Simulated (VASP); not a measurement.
# SrCu3Ge (Pm-3m) in VASP: single point with PBE

Aim: the single point of SrCu3Ge with PBE.

All numbers are computed with VASP 6.6.1; they aren't measurements. Logs are shortened: lines on timing, memory, paths and dates and some standing lists are left out, and cuts for length are marked.

## (1) The cell of the first run

It takes space group Pm-3m (No. 221, cubic). Conventional cell: a = 4.661 Å, b = 4.661 Å, c = 4.661 Å, α = 90.00°, β = 90.00°, γ = 90.00°. Sr (site symmetry m-3m) has 12 Cu at 3.30 Å and 8 Ge at 4.04 Å within 4.3 Å. Within 3.1 Å of Cu (site symmetry 4/mmm) lie 2 Ge at 2.33 Å. Within 3.1 Å of Ge (site symmetry m-3m) lie 6 Cu at 2.33 Å.

The cell was generated, and may not be a known phase.

## (2) Single point, PBE

Input file INCAR:

```
SYSTEM = SrCu3Ge
PREC = Accurate ; ENCUT = 600
EDIFF = 1E-6 ; ISMEAR = 0
SIGMA = 0.2 ; LREAL = .FALSE.
LASPH = .TRUE. ; NELM = 120
ALGO = Normal ; ISIF = 2
LWAVE = .FALSE. ; LCHARG = .FALSE.
GGA = PE ; NBANDS = 36
GGA_COMPAT = .FALSE.
```

Input file KPOINTS:

```
Automatic mesh
0
G
  4 4 4
  0 0 0
```

Input file POSCAR:

```
SrCu3Ge
1.0
    4.6613792029      0.0000000000      0.0000000000
    0.0000000000      4.6613792029      0.0000000000
    0.0000000000      0.0000000000      4.6613792029
Sr Cu Ge
1 3 1
Direct
    0.5000000000      0.5000000000      0.5000000000
    0.5000000000      0.0000000000      0.0000000000
    0.0000000000      0.5000000000      0.0000000000
    0.0000000000      0.0000000000      0.5000000000
    0.0000000000      0.0000000000      0.0000000000
```

Potentials or basis: VASP PAW PBE potentials, release 64 (Sr_sv, Cu, Ge_d).

Launch:

```bash
> cat potpaw_PBE.64/Sr_sv/POTCAR potpaw_PBE.64/Cu/POTCAR potpaw_PBE.64/Ge_d/POTCAR > POTCAR
> mpirun -np 1 vasp_std > vasp.out
```

OUTCAR:

```text
SYSTEM = SrCu3Ge
   PREC = Accurate
   ENCUT = 600
   EDIFF = 1E-6
   ISMEAR = 0
   LREAL = .FALSE.
   LASPH = .TRUE.
   NELM = 120
   ISIF = 2
   GGA = PE

 ion  position               nearest neighbor table
   1  0.500  0.500  0.500-   2 3.30   3 3.30   4 3.30   2 3.30   3 3.30   2 3.30   4 3.30   2 3.30
                             3 3.30   4 3.30   3 3.30   4 3.30
   2  0.500  0.000  0.000-   5 2.33   5 2.33   1 3.30   1 3.30   1 3.30   1 3.30
   3  0.000  0.500  0.000-   5 2.33   5 2.33   1 3.30   1 3.30   1 3.30   1 3.30
   4  0.000  0.000  0.500-   5 2.33   5 2.33   1 3.30   1 3.30   1 3.30   1 3.30
   5  0.000  0.000  0.000-   2 2.33   3 2.33   4 2.33   4 2.33   3 2.33   2 2.33

  LATTYP: Found a simple cubic cell.
 ALAT       =     4.6613792029

  Lattice vectors:

 A1 = (   4.6613792029,   0.0000000000,   0.0000000000)
 A2 = (   0.0000000000,   4.6613792029,   0.0000000000)
 A3 = (   0.0000000000,   0.0000000000,   4.6613792029)

Analysis of symmetry for initial positions (statically):
=====================================================================
 Subroutine PRICEL returns:
 Original cell was already a primitive cell.

 Routine SETGRP: Setting up the symmetry group for a
 simple cubic supercell.

 Subroutine GETGRP returns: Found 48 space group operations
 (whereof 48 operations were pure point group operations)
 out of a pool of 48 trial point group operations.

The static configuration has the point symmetry O_h .

Analysis of symmetry for dynamics (positions and initial velocities):
=====================================================================
 Subroutine PRICEL returns:
 Original cell was already a primitive cell.

 Routine SETGRP: Setting up the symmetry group for a
 simple cubic supercell.

 Subroutine GETGRP returns: Found 48 space group operations
 (whereof 48 operations were pure point group operations)
 out of a pool of 48 trial point group operations.

The dynamic configuration has the point symmetry O_h .

 Subroutine INISYM returns: Found 48 space group operations
 (whereof 48 operations are pure point group operations),
 and found     1 'primitive' translations

----------------------------------------------------------------------------------------

                                     Primitive cell

  volume of cell :     101.2846

  direct lattice vectors                    reciprocal lattice vectors
[... 79 lines left out ...]
   LREAL  =      F    real-space projection
   EDIFFG = 0.1E-04   stopping-criterion for IOM
   NSW    =      0    number of steps for IOM
   IBRION =     -1    ionic relax: 0-MD 1-quasi-New 2-CG
   NFREE  =      0    steps in history (QN), initial steepest desc. (CG)
   ISIF   =      2    stress and relaxation
   ISYM   =      2    0-nonsym 1-usesym 2-fastsym
   POTIM  = 0.5000    time-step for ionic-motion
   TEBEG  =    0.0;   TEEND  =   0.0 temperature during run
   PSTRESS=    0.0 pullay stress
   NELECT =      57.0000    total number of electrons
   NUPDOWN=      -1.0000    fix difference up-down
   EMIN   =  10.00;   EMAX   =-10.00  energy-range for DOS
   EFERMI =   0.00;   METHOD = LEGACY
   ISMEAR =     0;   SIGMA  =   0.20  broadening in eV -4-tet -1-fermi 0-gaus
   EFERMI_NEDOS =   21; number of points for ismear=-14 and -15
   IALGO  =     38    algorithm
   IMIX   =      4    mixing-type and parameters
     AMIX     =   0.40;   BMIX     =  1.00
     AMIX_MAG =   1.60;   BMIX_MAG =  1.00
  volume/ion in A,a.u.               =      20.26       136.70
  Fermi-wavevector in a.u.,A,eV,Ry     =   1.351612  2.554176 24.855869  1.826855
  Thomas-Fermi vector in A             =   2.479019
   LORBIT       =      0    0 simple, 1 ext, 2 COOP (PROOUT), +10 PAW based schemes
   GGA     = PE    functional components
   LHFCALC =     F    Hartree Fock is set to
   AEXX    =    0.0000 exact exchange contribution
   IVDW    =     0    specifies the selected vdW correction
   LEPSILON=     F    determine dielectric tensor
   LRPA    =     F    only Hartree local field effects (RPA)
 non-spin polarized calculation
 Gauss-broadening in eV      SIGMA  =   0.20
  energy-cutoff  :      600.00
  volume of cell :      101.28
 maximum number of plane-waves:      3415
 NGX is ok and might be reduce to    40
   NGX = 19   NGY = 19   NGZ = 19

 number of electron      57.0000036 magnetization

 Free energy of the ion-electron system (eV)
  ---------------------------------------------------
  ext. energy  EPLUGINS =         0.00000000
  ---------------------------------------------------
  free energy    TOTEN  =       -17.12982779 eV

  energy without entropy =      -17.08116299  energy(sigma->0) =      -17.10549539

 E-fermi :   4.9415     XC(G=0): -10.2258

 val. band max:        4.8715979019   @ k =   0.2500   0.0000   0.0000
 cond. band min:       5.0627089502   @ k =   0.5000   0.2500   0.2500
 fundamental gap:      0.1911110482
 Fermi energy:         4.9414509209

 k-point     1 :       0.0000    0.0000    0.0000
  band No.  band energies     occupation
      1     -30.9958      2.00000
      2     -19.7528      2.00000
      3     -19.7528      2.00000
      4     -19.6900      2.00000
      5     -19.6900      2.00000
      6     -19.6900      2.00000
[... 379 lines left out ...]
     35      10.0121      0.00000
     36      10.0121      0.00000

------------------------ aborting loop because EDIFF is reached ----------------------------------------

  FORCE on cell =-STRESS in cart. coord.  units (eV):
  Direction    XX          YY          ZZ          XY          YZ          ZX
  --------------------------------------------------------------------------------------
  -------------------------------------------------------------------------------------
  Total        0.3738391      0.3738391      0.3738391      0.0000000      0.0000000     -0.0000000
  in kB        5.9136015      5.9136015      5.9136015      0.0000000      0.0000000     -0.0000000
  external PRESSURE =       5.9136015 kB  Pullay stress =       0.0000000 kB

 VOLUME and BASIS-vectors are now :
 -----------------------------------------------------------------------------
  energy-cutoff  :      600.00
  volume of cell :      101.28
      direct lattice vectors                 reciprocal lattice vectors
     4.661379203  0.000000000  0.000000000     0.214528781  0.000000000  0.000000000
     0.000000000  4.661379203  0.000000000     0.000000000  0.214528781  0.000000000
     0.000000000  0.000000000  4.661379203     0.000000000  0.000000000  0.214528781

 POSITION                                       TOTAL-FORCE (eV/Angst)
 -----------------------------------------------------------------------------------
      2.33069      2.33069      2.33069         0.000000      0.000000      0.000000
      2.33069      0.00000      0.00000         0.000000      0.000000      0.000000
      0.00000      2.33069      0.00000         0.000000      0.000000      0.000000
      0.00000      0.00000      2.33069         0.000000      0.000000      0.000000
      0.00000      0.00000      0.00000         0.000000      0.000000      0.000000
 -----------------------------------------------------------------------------------
    total drift:                               -0.000000      0.000000     -0.000000

  FREE ENERGIE OF THE ION-ELECTRON SYSTEM (eV)
  ---------------------------------------------------
  free  energy   TOTEN  =       -17.1298277918 eV

  energy  without entropy=      -17.0811629924  energy(sigma->0) =      -17.10549539
```

Run time: 57 s. Hardware: 1 thread of AMD EPYC (Zen 3), shared host; peak memory 0.23 GiB.

What came out:

- Free energy: -17.1298 eV
- Pressure: 0.6 GPa
- Band gap on the k mesh: zero (an odd number of electrons rules out a gap without spin polarisation)

The gap in the log of VASP goes by the Fermi energy; the results here count the filled bands.